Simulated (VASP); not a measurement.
Set up this calculation in VASP 6.6.1, as the native input.

- Task: single point
- Functional: PBE
- Potentials or basis: VASP PAW PBE potentials, release 64 (Sn_d, Te)
- Cutoff: 500 eV
- k mesh: 10 × 10 × 10
- Occupations: gaussian, width 0.01 eV
- Spin: no spin polarisation
- Dipole correction: no
- Further INCAR settings: ALGO = Normal; EDIFF = 1e-06; NBANDS = 17

The structure of SnTe lies in POSCAR:

```
SnTe
1.0
    0.0000000000      3.3099927984      3.3099927984
    3.3099927984      0.0000000000      3.3099927984
    3.3099927984      3.3099927984      0.0000000000
Sn Te
1 1
Direct
    0.0000000000      0.0000000000      0.0000000000
    0.5000000000      0.5000000000      0.5000000000
```

These files were run (other wordings do the same):

INCAR

```
SYSTEM = SnTe
PREC     = Accurate       ! precision mode
ENCUT    = 500            ! plane-wave cutoff, eV
EDIFF    = 1E-6           ! SCF threshold, eV
ISMEAR   = 0              ! smearing method
SIGMA    = 0.01           ! smearing width, eV
LREAL    = .FALSE.        ! projectors in reciprocal space
LASPH    = .TRUE.         ! aspherical terms in the spheres
NELM     = 120            ! most SCF steps
ALGO     = Normal         ! electronic algorithm
ISIF     = 2              ! what is computed and relaxed
LWAVE    = .FALSE.        ! write WAVECAR
LCHARG   = .FALSE.        ! write CHGCAR
GGA      = PE             ! functional
NBANDS   = 17             ! bands
GGA_COMPAT= .FALSE.
```

KPOINTS

```
regular mesh
0
G
  10 10 10
  0 0 0
```

Potentials or basis: VASP PAW PBE potentials, release 64 (Sn_d, Te).

The run is started by

```console
$ cat potpaw_PBE.64/Sn_d/POTCAR potpaw_PBE.64/Te/POTCAR > POTCAR
$ mpirun -np 1 vasp_std > vasp.out
```

Results of the run:

| Item | Value |
| --- | --- |
| Pressure | -3.2 GPa |
| Band gap on the k mesh | 0.29 eV |

Caveat: the cell stands under tension; semilocal functionals underestimate gaps, and a narrow one can read as zero; spin-orbit coupling is left out, which moves the levels of the heavy elements.

Wall time 49 s on 1 thread of Intel Xeon 8481C, with other jobs on the host, peak memory 0.23 GiB.
